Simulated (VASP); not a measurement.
# NaSi16C16 (a cell with a defect) in VASP: a series of runs

NaSi16C16 (a cell with a defect) is run at these levels: PBE; tasks: single point.

All numbers are computed with VASP 6.6.1; they aren't measurements. Logs are shortened: lines on timing, memory, paths and dates and some standing lists are left out, and cuts for length are marked.

### 1 The cell of the first run

The cell holds a defect, 33 atoms: a = 6.188 Å, b = 6.188 Å, c = 10.129 Å, α = 90.00°, β = 90.00°, γ = 120.00°.

### 2 Single point, PBE

The input, INCAR:

```
SYSTEM = NaSi16C16
  PREC = Accurate
  ENCUT = 520
  EDIFF = 1E-6
  ISMEAR = -1
  SIGMA = 0.01
  LREAL = Auto
  LASPH = .TRUE.
  NELM = 100
  ALGO = Normal
  ISIF = 2
  LWAVE = .FALSE.
  LCHARG = .FALSE.
  GGA = PE
  NELECT = 134.0
  NBANDS = 90
```

The input, KPOINTS:

```
Automatic mesh
0
Gamma
  1 1 1
  0.25 0.25 0.25
```

The input, POSCAR:

```
NaSi16C16
1.0
    6.1879230300      0.0000000600      0.0000000000
   -3.0939615600      5.3588985100      0.0000000000
    0.0000000000      0.0000000000     10.1287833600
Si C Na
16 16 1
Direct
    0.3580879310      0.1679143535      0.9534525181
    0.1713169933      0.3459966607      0.4353183244
   -0.0100869848     -0.0183733652      0.6572363890
   -0.0006898489      0.0041995571      0.1982739613
    0.3336584650      0.6645289089      0.9370923104
    0.1703074491      0.8349254948      0.4338535877
   -0.0033691332      0.4999189657      0.6854622864
    0.0017333725      0.5067858618      0.1912833883
    0.8058393399      0.1697460681      0.9570417942
    0.6677281269      0.3390159296      0.4378587084
    0.4941231011     -0.0068195040      0.6816908561
    0.4983440469      0.0028421830      0.1957722788
    0.8354439393      0.6694959688      0.9420544068
    0.6600720926      0.8344597219      0.4342582760
    0.5019532512      0.4984570924      0.6860958274
    0.5003982544      0.5057615786      0.1902977812
    0.3450088606      0.1623818734      0.7422964568
    0.1684217762      0.3432431098      0.2507577573
    0.0010797148      0.0036119363      0.4824860821
   -0.0038449110     -0.0027779962      0.0168244293
    0.3313276562      0.6609587723      0.7503969361
    0.1666520001      0.8375704413      0.2513454883
    0.0018856646      0.5055370978      0.4998045491
    0.0022193785      0.5056359987      0.0042229159
    0.8128546926      0.1626569247      0.7396151871
    0.6666959506      0.3401629937      0.2509004201
    0.4998355343      0.0025471596      0.4974264747
    0.4898143325     -0.0133303568      0.0112760828
    0.8360470603      0.6699617362      0.7482010159
    0.6626795468      0.8369945712      0.2511496109
    0.5020608238      0.5048565418      0.5001995620
    0.5014777291      0.5019708742      0.0032358279
    0.0702348819      0.1535238994      0.8403395252
```

Potentials or basis: VASP PAW PBE potentials, release 64 (Si, C, Na_pv).

On the command line:

```bash
$ cat potpaw_PBE.64/Si/POTCAR potpaw_PBE.64/C/POTCAR potpaw_PBE.64/Na_pv/POTCAR > POTCAR
$ mpirun -np 1 vasp_std > vasp.out
```

OUTCAR:

```text
SYSTEM = NaSi16C16
   PREC = Accurate
   ENCUT = 520
   EDIFF = 1E-6
   ISMEAR = -1
   LREAL = Auto
   LASPH = .TRUE.
   NELM = 100
   ISIF = 2
   GGA = PE
   NELECT = 134.0

 ion  position               nearest neighbor table
   1  0.358  0.168  0.953-  28 1.78  32 1.87  20 2.04  33 2.08  17 2.14   9 2.77  12 2.95  16 3.01
                            13 3.03   5 3.05   4 3.14
   2  0.171  0.346  0.435-  18 1.87  23 1.88  31 1.89  19 1.90   3 2.98   4 3.02  14 3.02   6 3.03
                             8 3.04  16 3.04   7 3.09  10 3.09  10 3.09  15 3.10
   3  0.990  0.982  0.657-  19 1.77  29 1.91  33 2.07  17 2.09  25 2.09   6 2.86  14 2.87   2 2.98
                             7 3.02  15 3.02  11 3.09  11 3.11
   4  0.999  0.004  0.198-  20 1.84  22 1.87  30 1.88  18 1.89  14 3.00   6 3.00   2 3.02   8 3.09
                            16 3.09  12 3.09  12 3.10  16 3.10   8 3.10   9 3.11   1 3.14
   5  0.334  0.665  0.937-  28 1.88  21 1.89  32 1.89  24 1.90  33 2.91   9 3.04   1 3.05  13 3.09
                            13 3.10  16 3.10  15 3.11   7 3.12  11 3.13   8 3.13
   6  0.170  0.835  0.434-  22 1.85  19 1.88  27 1.88  23 1.89   3 2.86  12 2.98   4 3.00   8 3.02
                             2 3.03  14 3.03  11 3.05  10 3.09  10 3.10   7 3.12
   7  0.997  0.500  0.685-  23 1.88  29 1.88  25 1.89  21 1.91  33 2.87   3 3.02  15 3.06  10 3.07
                            11 3.07   2 3.09   6 3.12  11 3.12   5 3.12  15 3.13  13 3.15
   8  0.002  0.507  0.191-  18 1.87  22 1.87  26 1.89  24 1.89   9 2.99   6 3.02   2 3.04  12 3.07
                            10 3.07  13 3.08   4 3.09  16 3.09  16 3.10   4 3.10  12 3.12   5 3.13
   9  0.806  0.170  0.957-  28 1.79  24 1.87  20 2.04  33 2.06  25 2.20   1 2.77  12 2.93   8 2.99
                            13 3.01   5 3.04   4 3.11
  10  0.668  0.339  0.438-  31 1.89  26 1.89  23 1.90  27 1.90  12 3.04  15 3.06   7 3.07   8 3.07
                            16 3.08  11 3.09   6 3.09  14 3.09   2 3.09   2 3.09  14 3.10   6 3.10
  11  0.494  0.993  0.682-  25 1.81  17 1.81  27 1.87  21 1.91  14 3.05   6 3.05   7 3.07  15 3.09
                            10 3.09   3 3.09  15 3.10   3 3.11   7 3.12   5 3.13
  12  0.498  0.003  0.196-  30 1.86  22 1.86  28 1.87  26 1.89   9 2.93   1 2.95   6 2.98  14 2.99
                            10 3.04   8 3.07  16 3.08   4 3.09   4 3.10  16 3.11   8 3.12
  13  0.835  0.669  0.942-  24 1.88  32 1.89  20 1.91  29 1.96  33 2.79   9 3.01   1 3.03   8 3.08
                            16 3.09   5 3.09   5 3.10   7 3.15
  14  0.660  0.834  0.434-  30 1.85  27 1.87  31 1.89  19 1.89   3 2.87  12 2.99   4 3.00   2 3.02
                             6 3.03  16 3.03  11 3.05  10 3.09  10 3.10  15 3.12
  15  0.502  0.498  0.686-  31 1.88  17 1.89  29 1.90  21 1.90  33 2.90   3 3.02   7 3.06  10 3.06
                            11 3.09   2 3.10  11 3.10   5 3.11  14 3.12   7 3.13
  16  0.500  0.506  0.190-  30 1.88  26 1.88  18 1.88  32 1.89   1 3.01  14 3.03   2 3.04  10 3.08
                            12 3.08   4 3.09   8 3.09  13 3.09   8 3.10   5 3.10   4 3.10  12 3.11
  17  0.345  0.162  0.742-  11 1.81  15 1.89  33 1.95   3 2.09   1 2.14
  18  0.168  0.343  0.251-   8 1.87   2 1.87  16 1.88   4 1.89
  19  0.001  0.004  0.482-   3 1.77   6 1.88  14 1.89   2 1.90
  20  0.996  0.997  0.017-   4 1.84  13 1.91  33 1.97   9 2.04   1 2.04
  21  0.331  0.661  0.750-   5 1.89  15 1.90   7 1.91  11 1.91
  22  0.167  0.838  0.251-   6 1.85  12 1.86   4 1.87   8 1.87
  23  0.002  0.506  0.500-   2 1.88   7 1.88   6 1.89  10 1.90
  24  0.002  0.506  0.004-   9 1.87  13 1.88   8 1.89   5 1.90
  25  0.813  0.163  0.740-  11 1.81   7 1.89  33 1.92   3 2.09   9 2.20
  26  0.667  0.340  0.251-  16 1.88  12 1.89  10 1.89   8 1.89
  27  0.500  0.003  0.497-  11 1.87  14 1.87   6 1.88  10 1.90
  28  0.490  0.987  0.011-   1 1.78   9 1.79  12 1.87   5 1.88
  29  0.836  0.670  0.748-   7 1.88  15 1.90   3 1.91  13 1.96
  30  0.663  0.837  0.251-  14 1.85  12 1.86  16 1.88   4 1.88
  31  0.502  0.505  0.500-  15 1.88  10 1.89  14 1.89   2 1.89
  32  0.501  0.502  0.003-   1 1.87   5 1.89  13 1.89  16 1.89
  33  0.070  0.154  0.840-  25 1.92  17 1.95  20 1.97   9 2.06   3 2.07   1 2.08  13 2.79   7 2.87
                            15 2.90   5 2.91

  LATTYP: Found a hexagonal cell.
 ALAT       =     6.1879230300
 C/A-ratio  =     1.6368631786

  Lattice vectors:

 A1 = (   6.1879230300,   0.0000000600,   0.0000000000)
 A2 = (  -3.0939615600,   5.3588985100,   0.0000000000)
 A3 = (   0.0000000000,   0.0000000000,  10.1287833600)

Analysis of symmetry for initial positions (statically):
=====================================================================
 Subroutine PRICEL returns:
 Original cell was already a primitive cell.

 Routine SETGRP: Setting up the symmetry group for a
 hexagonal supercell.

 Subroutine GETGRP returns: Found  1 space group operations
 (whereof  1 operations were pure point group operations)
 out of a pool of 24 trial point group operations.

The static configuration has the point symmetry C_1 .

Analysis of symmetry for dynamics (positions and initial velocities):
=====================================================================
 Subroutine PRICEL returns:
[... 115 lines left out ...]
  Length of vectors
     0.186605511  0.186605511  0.098728541

  Shift w.r.t. Gamma in fractional coordinates (k-lattice)
     0.250000000  0.250000000  0.250000000

 Subroutine IBZKPT returns following result:
 ===========================================

 Found      6 irreducible k-points:

 Following reciprocal coordinates:
            Coordinates               Weight
  0.250000  0.250000  0.250000      2.000000
 -0.250000  0.500000  0.250000      2.000000
  0.500000  0.250000  0.250000      2.000000
 -0.250000 -0.250000  0.250000      2.000000
  0.250000  0.500000  0.250000      2.000000
  0.500000 -0.250000  0.250000      2.000000
   k-points           NKPTS =      6   k-points in BZ     NKDIM =      6   number of bands    NBANDS=     90
   number of dos      NEDOS =    301   number of ions     NIONS =     33
   total plane-waves  NPLWV = 184320
   dimension x,y,z NGX =    48 NGY =   48 NGZ =   80
   dimension x,y,z NGXF=    96 NGYF=   96 NGZF=  160
   ions per type =              16  16   1
   NGX,Y,Z   is equivalent  to a cutoff of  12.90, 12.90, 13.13 a.u.
   NGXF,Y,Z  is equivalent  to a cutoff of  25.79, 25.79, 26.26 a.u.
 SYSTEM =  NaSi16C16
   PREC   = accura    normal or accurate (medium, high low for compatibility)
   ISTART =      0    job   : 0-new  1-cont  2-samecut
   ICHARG =      2    charge: 1-file 2-atom 10-const
   ISPIN  =      1    spin polarized calculation?
   LNONCOLLINEAR =      F non collinear calculations
   LSORBIT =      F    spin-orbit coupling
   LASPH  =      T    aspherical Exc in radial PAW
   ENCUT  =  520.0 eV  38.22 Ry    6.18 a.u.  11.51 11.51 18.83*2*pi/ulx,y,z
   NELM   =    100;   NELMIN=  2; NELMDL= -5     # of ELM steps
   EDIFF  = 0.1E-05   stopping-criterion for ELM
   LREAL  =      T    real-space projection
   EDIFFG = 0.1E-04   stopping-criterion for IOM
   NSW    =      0    number of steps for IOM
   IBRION =     -1    ionic relax: 0-MD 1-quasi-New 2-CG
   NFREE  =      0    steps in history (QN), initial steepest desc. (CG)
   ISIF   =      2    stress and relaxation
   ISYM   =      2    0-nonsym 1-usesym 2-fastsym
   POTIM  = 0.5000    time-step for ionic-motion
   TEBEG  =    0.0;   TEEND  =   0.0 temperature during run
   PSTRESS=    0.0 pullay stress
   NELECT =     134.0000    total number of electrons
   NUPDOWN=      -1.0000    fix difference up-down
   EMIN   =  10.00;   EMAX   =-10.00  energy-range for DOS
   EFERMI =   0.00;   METHOD = LEGACY
   ISMEAR =    -1;   SIGMA  =   0.01  broadening in eV -4-tet -1-fermi 0-gaus
   EFERMI_NEDOS =   21; number of points for ismear=-14 and -15
   IALGO  =     38    algorithm
   IMIX   =      4    mixing-type and parameters
     AMIX     =   0.40;   BMIX     =  1.00
     AMIX_MAG =   1.60;   BMIX_MAG =  1.00
  volume/ion in A,a.u.               =      10.18        68.68
  Fermi-wavevector in a.u.,A,eV,Ry     =   1.205176  2.277453 19.761775  1.452450
  Thomas-Fermi vector in A             =   2.340880
   LORBIT       =      0    0 simple, 1 ext, 2 COOP (PROOUT), +10 PAW based schemes
   GGA     = PE    functional components
   LHFCALC =     F    Hartree Fock is set to
   AEXX    =    0.0000 exact exchange contribution
   IVDW    =     0    specifies the selected vdW correction
   LEPSILON=     F    determine dielectric tensor
   LRPA    =     F    only Hartree local field effects (RPA)
 non-spin polarized calculation
  energy-cutoff  :      520.00
  volume of cell :      335.88
 maximum number of plane-waves:      9024
 NGX is ok and might be reduce to    48

 number of electron     134.0000003 magnetization

 Free energy of the ion-electron system (eV)
  ---------------------------------------------------
  ext. energy  EPLUGINS =         0.00000000
  ---------------------------------------------------
  free energy    TOTEN  =      -248.25672628 eV

  energy without entropy =     -248.25672628  energy(sigma->0) =     -248.25672628

 E-fermi :   7.9279     XC(G=0): -11.4051

 val. band max:        7.6769034086   @ k =  -0.2500   0.5000   0.2500
 cond. band min:      11.4978303382   @ k =   0.2500   0.5000   0.2500
 fundamental gap:      3.8209269297
 Fermi energy:         7.9279203744

 k-point     1 :       0.2500    0.2500    0.2500
  band No.  band energies     occupation
      1     -15.7002      2.00000
      2     -15.6622      2.00000
      3     -15.2295      2.00000
      4      -6.4100      2.00000
      5      -5.8251      2.00000
      6      -5.4765      2.00000
[... 481 lines left out ...]
     78      13.6076      0.00000
     79      13.7385      0.00000
 [bands above 79 left out]

------------------------ aborting loop because EDIFF is reached ----------------------------------------

  FORCE on cell =-STRESS in cart. coord.  units (eV):
  Direction    XX          YY          ZZ          XY          YZ          ZX
  --------------------------------------------------------------------------------------
  -------------------------------------------------------------------------------------
  Total       13.8622300    -11.0679100     25.0480649     -0.9867275      1.0381747      0.1659140
  in kB       66.1250425    -52.7956913    119.4832541     -4.7068472      4.9522586      0.7914361
  external PRESSURE =      44.2708684 kB  Pullay stress =       0.0000000 kB

 VOLUME and BASIS-vectors are now :
 -----------------------------------------------------------------------------
  energy-cutoff  :      520.00
  volume of cell :      335.88
      direct lattice vectors                 reciprocal lattice vectors
     6.187923030  0.000000060  0.000000000     0.161605112  0.093302757  0.000000000
    -3.093961560  5.358898510  0.000000000    -0.000000002  0.186605511  0.000000000
     0.000000000  0.000000000 10.128783360     0.000000000  0.000000000  0.098728541

 POSITION                                       TOTAL-FORCE (eV/Angst)
 -----------------------------------------------------------------------------------
      1.69630      0.89984      9.65731         0.334587     -0.169125      0.209136
     -0.01040      1.85416      4.40925         0.087051     -0.185767      0.061415
      3.08839      5.26044      6.65701        -0.026971     -0.471470      0.217229
      6.17066      0.02251      2.00827        -0.102038     -0.015125     -0.135748
      0.00863      3.56114      9.49161        -0.138292     -0.095033      0.019264
     -1.52938      4.47428      4.39441         0.047534     -0.120637     -0.002011
[... 25 lines left out ...]
      1.55003      2.69001      0.03277         0.171831     -0.019131     -0.108667
     -0.04039      0.82272      8.51162         0.519997      3.096830      0.136141
 -----------------------------------------------------------------------------------
    total drift:                                0.024089     -0.050248     -0.021639

  FREE ENERGIE OF THE ION-ELECTRON SYSTEM (eV)
  ---------------------------------------------------
  free  energy   TOTEN  =      -248.2567262761 eV

  energy  without entropy=     -248.2567262761  energy(sigma->0) =     -248.25672628
```

Wall time 7.1 min (1 thread of Intel Xeon Platinum 8488C (Sapphire Rapids), shared host); peak memory 0.46 GiB.

Results:

```yaml
Free_energy: -248.2567 eV
Largest_force: 3.143 eV/Å
```

Forces on the atoms (eV/Å):
```
Si   0.335 -0.169  0.209
Si   0.087 -0.186  0.061
Si  -0.027 -0.471  0.217
Si  -0.102 -0.015 -0.136
Si  -0.138 -0.095  0.019
Si   0.048 -0.121 -0.002
Si  -0.046 -0.236  0.024
Si  -0.128  0.028 -0.106
Si  -0.531 -0.178  0.236
Si   0.097 -0.125  0.002
Si   0.064 -0.282 -0.186
Si  -0.117 -0.026  0.151
Si  -0.165  0.477 -0.424
Si   0.157 -0.094 -0.034
Si   0.176 -0.053 -0.003
Si  -0.085  0.048 -0.041
C    0.357 -0.112 -0.194
C    0.143 -0.194 -0.022
C   -0.143 -0.051  0.185
C    0.035 -0.204 -0.095
C   -0.147 -0.094  0.033
C    0.121 -0.174  0.005
C   -0.123 -0.034  0.024
C   -0.120 -0.291 -0.165
C   -0.555  0.008 -0.254
C    0.158 -0.153 -0.017
C   -0.112 -0.052 -0.108
C    0.149 -0.333  0.253
C   -0.194  0.311  0.266
C    0.218 -0.181  0.025
C   -0.102 -0.024  0.051
C    0.172 -0.019 -0.109
Na   0.520  3.097  0.136
```

Levels at points of the mesh, in eV from the Fermi level:
```tsv
k point	band 64	band 65	band 66	band 67	band 68	band 69	band 70	band 71
(0.25, 0.25, 0.25)	-0.88	-0.76	-0.59	-0.27	3.63	3.72	4.04	4.23
```

Caveat: the k points lie up to 0.59 Å⁻¹ apart; the cell carries a net charge on a neutralising background, which shifts energy and pressure; the cell is charged against a uniform background, so pressure and absolute levels hang on convention.

[end of part 1 of 3]
